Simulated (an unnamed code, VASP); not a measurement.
# BaTiO3 in VASP and in the unnamed code

```
CELL_PARAMETERS angstrom
4.00730 0.00000 0.00000
0.00000 4.00730 0.00000
0.00000 0.00000 4.08745
ATOMIC_POSITIONS crystal
Ba 0.50000 0.50000 0.50000
Ti 0.00000 0.00000 0.00000
O 0.50000 0.00000 0.00000
O 0.00000 0.50000 0.00000
O 0.00000 0.00000 0.50000
```

Change from the starting cell: zz strain of +2 %.

Alike in both runs: task single point; functional PBE; k mesh 8 × 8 × 8; occupations fermi-dirac, width 0.05 eV; no spin polarisation.

|  | VASP | unnamed code |
| --- | --- | --- |
| version | VASP 6.6.1 | unnamed code |
| potentials or method | VASP PAW PBE potentials, release 64 (Ba_sv, Ti_sv, O), cutoff 520 eV | all-electron LAPW, scalar-relativistic |

The unnamed code gave:

```
pressure (GPa)                                                : -1.6
traceless stress, the component that is largest in VASP (GPa) : -2.18
```

Q: Which values does VASP return?

A: Pressure (GPa): 0.0; traceless stress, the component that is largest in VASP (GPa): -2.27.

The unnamed code ran all-electron here, and VASP with PAW potentials.

Neither program's run includes spin-orbit coupling.

Cost of the runs:

- unnamed code: 73 s of wall time on 2 threads of an Arm Neoverse V1, started by `dft run input.yaml --threads 2 --pin off --max-ram 6144MiB --backend cpu --events-out ev --progress --plain --runs-dir out`.

Each run was timed once on a shared host, so it is rough. A time includes anything else that the run computed. The unnamed code was a development build.
